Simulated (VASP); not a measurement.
Set up this calculation in VASP 6.6.1, as the native input.

```
Task                   : single point
Functional             : r2SCAN
Potentials or basis    : VASP PAW PBE potentials, release 64 (Ce, B, Cr_pv, C)
Cutoff                 : 520 eV
k mesh                 : 6 × 6 × 5
Occupations            : fermi-dirac, width 0.1 eV
Spin                   : no spin polarisation
Dipole correction      : no
Further INCAR settings : ALGO = Normal; EDIFF = 1e-06; NBANDS = 32
```

CeCr2B2C:

```xyz
6
Lattice="3.7629 0.0000 0.0000 0.0000 3.7629 0.0000 0.0000 0.0000 4.9562" Properties=species:S:1:pos:R:3 pbc="T T T"
Ce    0.0000    0.0000    0.0000
B     1.8814    1.8814    1.1102
B     1.8814    1.8814    3.8460
Cr    0.0000    1.8814    2.4781
Cr    1.8814    0.0000    2.4781
C     0.0000    0.0000    2.4781
```

These files were run (other wordings do the same):

POSCAR

```
CeCr2B2C
1.0
    3.7628760000      0.0000000000      0.0000000000
    0.0000000000      3.7628760000      0.0000000000
    0.0000000000      0.0000000000      4.9562350000
Ce B Cr C
1 2 2 1
Direct
    0.0000000000      0.0000000000      0.0000000000
    0.5000000000      0.5000000000      0.2240000000
    0.5000000000      0.5000000000      0.7760000000
    0.0000000000      0.5000000000      0.5000000000
    0.5000000000      0.0000000000      0.5000000000
    0.0000000000      0.0000000000      0.5000000000
```

INCAR.step1

```
  PREC = Accurate
  ENCUT = 520
  ISMEAR = -1
  SIGMA = 0.1
  LREAL = F
  LASPH = T
  NELM = 60
  NBANDS = 32
  GGA = PE
  ALGO = Normal
  EDIFF = 1E-4
  LWAVE = T
  LCHARG = F
```

INCAR.step2

```
  PREC = Accurate
  ENCUT = 520
  EDIFF = 1E-6
  ISMEAR = -1
  SIGMA = 0.1
  LREAL = F
  LASPH = T
  NELM = 60
  ALGO = Normal
  ISIF = 2
  LWAVE = F
  LCHARG = F
  METAGGA = R2SCAN
  LMIXTAU = T
  NBANDS = 32
  ISTART = 1
```

KPOINTS

```
Automatic mesh
0
Gamma
  6 6 5
```

Potentials or basis: VASP PAW PBE potentials, release 64 (Ce, B, Cr_pv, C).

Command:

```console
$ cat potpaw_PBE.64/Ce/POTCAR potpaw_PBE.64/B/POTCAR potpaw_PBE.64/Cr_pv/POTCAR potpaw_PBE.64/C/POTCAR > POTCAR
$ cp INCAR.step1 INCAR
$ mpirun -np 1 vasp_std > vasp.out
$ cp INCAR.step2 INCAR
$ mpirun -np 1 vasp_std > vasp.out
```

It gave:

- Pressure: -0.4 GPa
- Largest force: 0.226 eV/Å
- Band gap on the k mesh: zero (bands 23 and 24 overlap by 0.44 eV)

Caveat: the PAW data sets were made with another functional, which shifts forces and pressure a little; spin-orbit coupling is left out, which moves the levels of the heavy elements; the run has no spin polarisation; semilocal functionals describe open f shells poorly, which spoils levels, moments and volumes.

Run time: 9 min on 1 thread of Intel Xeon 8259CL (shared host), peak memory 0.24 GiB.
